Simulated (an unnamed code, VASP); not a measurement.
One calculation of Sn, two programs

The input INCAR:

```
  PREC = Accurate
  ENCUT = 520
  EDIFF = 1E-6
  ISMEAR = 0
  SIGMA = 0.15
  LREAL = F
  LASPH = T
  NELM = 80
  ALGO = Fast
  ISIF = 2
  LWAVE = F
  LCHARG = T
  GGA = PS
  LELF = T
  LVHAR = T
  NBANDS = 21
```

File KPOINTS:

```
Automatic mesh
0
Gamma
  12 12 12
```

The input POSCAR:

```
Sn
1.0
    0.0000000000      3.1644600000      3.2456000000
    3.3267400000      0.0000000000      3.2456000000
    3.3267400000      3.1644600000      0.0000000000
Sn
2
Direct
    0.5000000000      0.5000000000      0.5000000000
    0.7500000000      0.7500000000      0.7500000000
```

Input for the unnamed code:

```yaml
crystal:
  lattice:
    - [0.0, 3.16446, 3.2456]
    - [3.32674, 0.0, 3.2456]
    - [3.32674, 3.16446, 0.0]
  atoms:
    - { symbol: Sn, position: [0.5, 0.5, 0.5] }
    - { symbol: Sn, position: [0.75, 0.75, 0.75] }
basis:
  ecutwfc: 420
kpoints:
  mp_grid: { grid: [12, 12, 12] }
hamiltonian:
  xc: pbesol
scf:
  occupations: { method: gaussian, width: 0.15 }
output:
  forces: true
  stress: true
  eigenvalues: true
```

Change from the starting cell: strain +0.0250 x Voigt [1, -1, 0, 0, 0, 0], atoms carried along.

Alike in both runs: task single point; functional PBEsol; k mesh 12 × 12 × 12; occupations gaussian, width 0.15 eV; no spin polarisation.

|  | VASP | unnamed code |
| --- | --- | --- |
| version | VASP 6.6.1 | unnamed code |
| potentials or method | VASP PAW PBE potentials, release 64 (Sn_d) | scalar-relativistic, plane waves, PAW |
| plane-wave cutoff (eV) | 520 | 420 |
| valence electrons in the cell | 28 | 28 |

|  | VASP | unnamed code | unnamed code less VASP |
| --- | --- | --- | --- |
| gap on the k mesh at the Fermi level (eV) | none | none | - |
| pressure (GPa) | 0.9 | 1.0 | +0.12 |
| traceless stress, the component that is largest in VASP (GPa) | -0.78 | -0.78 | 0.000 |

VASP's potentials were made for PBE, not for PBEsol. A gap of «none» marks a metal or a gap that the smearing closes.

How long it took:

|  | unnamed code | VASP |
| --- | --- | --- |
| wall time | 8.6 s | not given |
| run on | 1 thread | 1 core |
| processor | Intel Xeon 6975P-C (Granite Rapids) | Intel Xeon 6975P-C (Granite Rapids) |
| launch command | `dft run input.yaml --threads 1 --pin off --max-ram 2560MiB --backend cpu --events-out ev --progress --plain --runs-dir out` | `mpirun -np 1 vasp_std > vasp.out` |

Each time is that of a single run on a host shared with other jobs, which can slow it. A time includes anything else that the run computed. The unnamed code was a development build. These times show the scale of the cost.
